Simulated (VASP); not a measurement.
# Ir3C in VASP: further runs

Ir3C is run at these levels: PBE; tasks: single point.

All numbers are computed with VASP 6.6.1; they aren't measurements. Logs are shortened: lines on timing, memory, paths and dates and some standing lists are left out, and cuts for length are marked.

## (1) The cell of the first run

The cell holds a slab with vacuum, 4 atoms: a = 2.737 Å, b = 2.737 Å, c = 19.188 Å, α = 90.00°, β = 90.00°, γ = 90.00°.

## (2) Single point, PBE

File INCAR:

```
SYSTEM = Ir3C
ALGO = Normal ; DIPOL = 0.5 0.5 0.346
EDIFF = 1E-6 ; ENCUT = 520
GGA = PE ; IDIPOL = 3
ISIF = 2 ; ISMEAR = 0
LASPH = .TRUE. ; LCHARG = .FALSE.
LDIPOL = .TRUE. ; LREAL = .FALSE.
LWAVE = .FALSE. ; NBANDS = 24
NELM = 80 ; PREC = Accurate
SIGMA = 0.1
```

File KPOINTS:

```
k-points
0
G
  10 10 1
  0 0 0
```

File POSCAR:

```
Ir3C
1.0
    2.7367600872      0.0000000000      0.0000000000
    0.0000000000      2.7367600872      0.0000000000
    0.0000000000      0.0000000000     19.1883373414
Ir C
3 1
Direct
    0.5000000000      0.5000000000      0.2084599582
    0.0000000000      0.0000000000      0.3045662606
    0.5000000000      0.5000000000      0.4006776202
    0.8333333333      0.8333333333      0.4702652059
```

Potentials or basis: VASP PAW PBE potentials, release 64 (Ir, C).

The run is started by

```bash
$ cat potpaw_PBE.64/Ir/POTCAR potpaw_PBE.64/C/POTCAR > POTCAR
$ mpirun -np 1 vasp_std > vasp.out
```

OUTCAR:

```text
SYSTEM = Ir3C
   EDIFF = 1E-6
   ENCUT = 520
   GGA = PE
   ISIF = 2
   ISMEAR = 0
   LASPH = .TRUE.
   LREAL = .FALSE.
   NELM = 80
   PREC = Accurate

 ion  position               nearest neighbor table
   1  0.500  0.500  0.208-   2 2.67   2 2.67   2 2.67   2 2.67
   2  0.000  0.000  0.305-   1 2.67   1 2.67   1 2.67   1 2.67   3 2.67   3 2.67   3 2.67   3 2.67

   3  0.500  0.500  0.401-   4 1.86   4 2.44   4 2.44   2 2.67   2 2.67   2 2.67   2 2.67
   4  0.833  0.833  0.470-   3 1.86   3 2.44   3 2.44

  LATTYP: Found a simple tetragonal cell.
 ALAT       =     2.7367600872
 C/A-ratio  =     7.0113333760

  Lattice vectors:

 A1 = (   2.7367600872,   0.0000000000,   0.0000000000)
 A2 = (   0.0000000000,   2.7367600872,   0.0000000000)
 A3 = (   0.0000000000,   0.0000000000,  19.1883373414)

Analysis of symmetry for initial positions (statically):
=====================================================================
 Subroutine PRICEL returns:
 Original cell was already a primitive cell.

 Routine SETGRP: Setting up the symmetry group for a
 simple tetragonal supercell.

 Subroutine GETGRP returns: Found  2 space group operations
 (whereof  2 operations were pure point group operations)
 out of a pool of 16 trial point group operations.

The static configuration has the point symmetry C_1h.

Analysis of symmetry for dynamics (positions and initial velocities):
=====================================================================
 Subroutine PRICEL returns:
 Original cell was already a primitive cell.

 Routine SETGRP: Setting up the symmetry group for a
 simple tetragonal supercell.

 Subroutine GETGRP returns: Found  2 space group operations
 (whereof  2 operations were pure point group operations)
 out of a pool of 16 trial point group operations.

The dynamic configuration has the point symmetry C_1h.

 Subroutine INISYM returns: Found  2 space group operations
 (whereof  2 operations are pure point group operations),
 and found     1 'primitive' translations

----------------------------------------------------------------------------------------

                                     Primitive cell

  volume of cell :     143.7179

  direct lattice vectors                    reciprocal lattice vectors
     2.736760087  0.000000000  0.000000000     0.365395566  0.000000000  0.000000000
     0.000000000  2.736760087  0.000000000     0.000000000  0.365395566  0.000000000
     0.000000000  0.000000000 19.188337341     0.000000000  0.000000000  0.052114990

  length of vectors
[... 95 lines left out ...]
   TEBEG  =    0.0;   TEEND  =   0.0 temperature during run
   PSTRESS=    0.0 pullay stress
   NELECT =      31.0000    total number of electrons
   NUPDOWN=      -1.0000    fix difference up-down
   EMIN   =  10.00;   EMAX   =-10.00  energy-range for DOS
   EFERMI =   0.00;   METHOD = LEGACY
   ISMEAR =     0;   SIGMA  =   0.10  broadening in eV -4-tet -1-fermi 0-gaus
   EFERMI_NEDOS =   21; number of points for ismear=-14 and -15
   IALGO  =     38    algorithm
   IMIX   =      4    mixing-type and parameters
     AMIX     =   0.40;   BMIX     =  1.00
     AMIX_MAG =   1.60;   BMIX_MAG =  1.00
  volume/ion in A,a.u.               =      35.93       242.46
  Fermi-wavevector in a.u.,A,eV,Ry     =   0.981805  1.855342 13.115208  0.963941
  Thomas-Fermi vector in A             =   2.112839
   LORBIT       =      0    0 simple, 1 ext, 2 COOP (PROOUT), +10 PAW based schemes
   GGA     = PE    functional components
   LHFCALC =     F    Hartree Fock is set to
   AEXX    =    0.0000 exact exchange contribution
   IVDW    =     0    specifies the selected vdW correction
   LEPSILON=     F    determine dielectric tensor
   LRPA    =     F    only Hartree local field effects (RPA)
 non-spin polarized calculation
 Gauss-broadening in eV      SIGMA  =   0.10
  energy-cutoff  :      520.00
  volume of cell :      143.72
 maximum number of plane-waves:      3910
   NGX = 11   NGY = 11   NGZ = 71

 dipolmoment           0.000000      0.000000     -0.172392 electrons x Angstroem

 number of electron      30.9999996 magnetization

 dipolmoment           0.000000      0.000000      0.030833 electrons x Angstroem

 Free energy of the ion-electron system (eV)
  ---------------------------------------------------
  ext. energy  EPLUGINS =         0.00000000
  ---------------------------------------------------
  free energy    TOTEN  =       -30.34343766 eV

  energy without entropy =      -30.32244215  energy(sigma->0) =      -30.33293990

 E-fermi :  -0.4324     XC(G=0):  -5.7511

 val. band max:       -0.4705374653   @ k =  -0.1000   0.3000   0.0000
 cond. band min:      -0.4317767163   @ k =  -0.2000   0.2000   0.0000
 fundamental gap:      0.0387607489
 Fermi energy:        -0.4323825356

 k-point     1 :       0.0000    0.0000    0.0000
  band No.  band energies     occupation
      1     -13.5146      2.00000
      2      -9.9516      2.00000
      3      -7.9924      2.00000
      4      -7.8478      2.00000
      5      -7.3036      2.00000
      6      -6.3414      2.00000
[... 637 lines left out ...]
     23       7.9296      0.00000
     24       8.9355      0.00000

 [... further k-points ...]

------------------------ aborting loop because EDIFF is reached ----------------------------------------

 vacuum level on the upper side and lower side of the slab       (xc-potential included)         0.113        -0.626

  FORCE on cell =-STRESS in cart. coord.  units (eV):
  Direction    XX          YY          ZZ          XY          YZ          ZX
  --------------------------------------------------------------------------------------
  -------------------------------------------------------------------------------------
  Total        1.1700281      1.1700281      4.6168884      2.0498520      1.8426039      1.8426055
  in kB       13.0435577     13.0435577     51.4694062     22.8518991     20.5414816     20.5414993
  external PRESSURE =      25.8521738 kB  Pullay stress =       0.0000000 kB

 VOLUME and BASIS-vectors are now :
 -----------------------------------------------------------------------------
  energy-cutoff  :      520.00
  volume of cell :      143.72
      direct lattice vectors                 reciprocal lattice vectors
     2.736760087  0.000000000  0.000000000     0.365395566  0.000000000  0.000000000
     0.000000000  2.736760087  0.000000000     0.000000000  0.365395566  0.000000000
     0.000000000  0.000000000 19.188337341     0.000000000  0.000000000  0.052114990

 POSITION                                       TOTAL-FORCE (eV/Angst)
 -----------------------------------------------------------------------------------
      1.36838      1.36838      4.00000        -0.186936     -0.186936      0.023798
      0.00000      0.00000      5.84412        -0.253150     -0.253150     -2.380851
      1.36838      1.36838      7.68834        -0.073583     -0.073583      2.100626
      2.28063      2.28063      9.02361         0.513669      0.513669      0.256427
 -----------------------------------------------------------------------------------
    total drift:                                0.000317      0.000317     -0.000299

  FREE ENERGIE OF THE ION-ELECTRON SYSTEM (eV)
  ---------------------------------------------------
  free  energy   TOTEN  =       -30.3434376563 eV

  energy  without entropy=      -30.3224421499  energy(sigma->0) =      -30.33293990

 vacuum level on the upper side and lower side of the slab         5.671         4.910
```

Run time: 4.4 min. Hardware: 1 thread of Intel Xeon 8259CL, shared host; peak memory 0.29 GiB.

Results:

* Free energy: -30.3434 eV
* Largest force: 2.408 eV/Å
* Band gap on the k mesh: zero (an odd number of electrons rules out a gap without spin polarisation)

Forces in eV/Å, atoms in the order of the input:
```
Ir  -0.187 -0.187  0.024
Ir  -0.253 -0.253 -2.381
Ir  -0.074 -0.074  2.101
C    0.514  0.514  0.256
```

Caveat: spin-orbit coupling is left out, which moves the levels of the heavy elements.

## (3) Single point, PBE

File INCAR:

```
PREC = Accurate ; ENCUT = 520
EDIFF = 1E-7 ; ISMEAR = 0
SIGMA = 0.1 ; LREAL = False
LASPH = True ; NELM = 80
ALGO = Normal ; ISIF = 2
LWAVE = False ; LCHARG = True
LDIPOL = True ; IDIPOL = 3
DIPOL = 0.5 0.5 0.350 ; GGA = PE
LELF = True ; LVHAR = True
LVACPOTAV = True ; NBANDS = 24
```

File KPOINTS:

```
regular mesh
0
Gamma
  10 10 1
```

POSCAR: that of step 2 with these lines changed.

```diff
@@ -11,2 +11,2 @@
     0.5000000000      0.5000000000      0.4006776202
-    0.8333333333      0.8333333333      0.4702652059
+    0.6666666667      0.6666666667      0.4867681630
```

Potentials or basis: VASP PAW PBE potentials, release 64 (Ir, C).

The run is started by

```bash
$ cat potpaw_PBE.64/Ir/POTCAR potpaw_PBE.64/C/POTCAR > POTCAR
$ mpirun -np 1 vasp_std > vasp.out
```

OUTCAR:

```text
PREC = Accurate
   ENCUT = 520
   EDIFF = 1E-7
   ISMEAR = 0
   LREAL = False
   LASPH = True
   NELM = 80
   ISIF = 2
   GGA = PE

 ion  position               nearest neighbor table
   1  0.500  0.500  0.208-   2 2.67   2 2.67   2 2.67   2 2.67
   2  0.000  0.000  0.305-   1 2.67   1 2.67   1 2.67   1 2.67   3 2.67   3 2.67   3 2.67   3 2.67

   3  0.500  0.500  0.401-   4 1.77   2 2.67   2 2.67   2 2.67   2 2.67
   4  0.667  0.667  0.487-   3 1.77

  LATTYP: Found a simple tetragonal cell.
 ALAT       =     2.7367600872
 C/A-ratio  =     7.0113333760

  Lattice vectors:
[... 849 lines left out ...]
  -------------------------------------------------------------------------------------
  Total        1.8635837      1.8635837      4.6439202      0.4052018      1.0050054      1.0049970
  in kB       20.7753663     20.7753663     51.7707585      4.5172187     11.2038730     11.2037797
  external PRESSURE =      31.1071637 kB  Pullay stress =       0.0000000 kB

 VOLUME and BASIS-vectors are now :
 -----------------------------------------------------------------------------
  energy-cutoff  :      520.00
  volume of cell :      143.72
      direct lattice vectors                 reciprocal lattice vectors
     2.736760087  0.000000000  0.000000000     0.365395566  0.000000000  0.000000000
     0.000000000  2.736760087  0.000000000     0.000000000  0.365395566  0.000000000
     0.000000000  0.000000000 19.188337341     0.000000000  0.000000000  0.052114990

 POSITION                                       TOTAL-FORCE (eV/Angst)
 -----------------------------------------------------------------------------------
      1.36838      1.36838      4.00000        -0.213135     -0.213135     -0.100245
      0.00000      0.00000      5.84412        -0.041393     -0.041393     -1.854216
      1.36838      1.36838      7.68834         0.168824      0.168824      1.419689
      1.82451      1.82451      9.34027         0.085704      0.085704      0.534772
 -----------------------------------------------------------------------------------
    total drift:                                0.000091      0.000091      0.000136

  FREE ENERGIE OF THE ION-ELECTRON SYSTEM (eV)
  ---------------------------------------------------
  free  energy   TOTEN  =       -30.2633260758 eV

  energy  without entropy=      -30.2442594029  energy(sigma->0) =      -30.25379274

 vacuum level on the upper side and lower side of the slab         5.990         5.141
```

stdout:

```text
POSCAR found type information on POSCAR IrC
 POSCAR found :  2 types and       4 ions
 scaLAPACK will be used
 LDA part: xc-table for (Slater+PW92), standard interpolation
 POSCAR, INCAR and KPOINTS ok, starting setup
 FFT: planning ... GRIDC
 FFT: planning ... GRID_SOFT
 FFT: planning ... GRID
 WAVECAR not read
 entering main loop
 -----------------------------------------------------------------------------
|                                                                             |
|           W    W    AA    RRRRR   N    N  II  N    N   GGGG   !!!           |
|           W    W   A  A   R    R  NN   N  II  NN   N  G    G  !!!           |
|           W    W  A    A  R    R  N N  N  II  N N  N  G       !!!           |
|           W WW W  AAAAAA  RRRRR   N  N N  II  N  N N  G  GGG   !            |
|           WW  WW  A    A  R   R   N   NN  II  N   NN  G    G                |
|           W    W  A    A  R    R  N    N  II  N    N   GGGG   !!!           |
|                                                                             |
|     Did not find any points to average over, which means that no vacuum     |
|     field-free region was found. Please increase the size of  your cell     |
|     in the dimension of the dipole correction to obtain accurate            |
|     workfunction values.                                                    |
|                                                                             |
 -----------------------------------------------------------------------------
```

It took 5.3 min on 1 thread of Intel Xeon 8259CL, shared host; peak memory 0.29 GiB.

What came out:

- Free energy: -30.2633 eV
- Largest force: 1.855 eV/Å
- Band gap on the k mesh: zero (an odd number of electrons rules out a gap without spin polarisation)

Forces on the atoms (eV/Å):
```
Ir  -0.213 -0.213 -0.100
Ir  -0.041 -0.041 -1.854
Ir   0.169  0.169  1.420
C    0.086  0.086  0.535
```

Levels at points of the mesh, in eV from the Fermi level:
```tsv
k point	band 13	band 14	band 15	band 16	band 17	band 18	band 19	band 20
(0.00, 0.00, 0.00)	-1.50	-1.16	-0.50	-0.08	0.53	0.58	0.85	1.70
(0.50, 0.00, 0.00)	-1.83	-0.97	-0.25	0.39	0.52	1.33	2.12	2.55
(0.50, 0.50, 0.00)	0.04	0.99	1.26	1.27	1.30	1.97	3.07	4.58
```

Caveat: spin-orbit coupling is left out, which moves the levels of the heavy elements.

The gap in the log of VASP goes by the Fermi energy; the results here count the filled bands.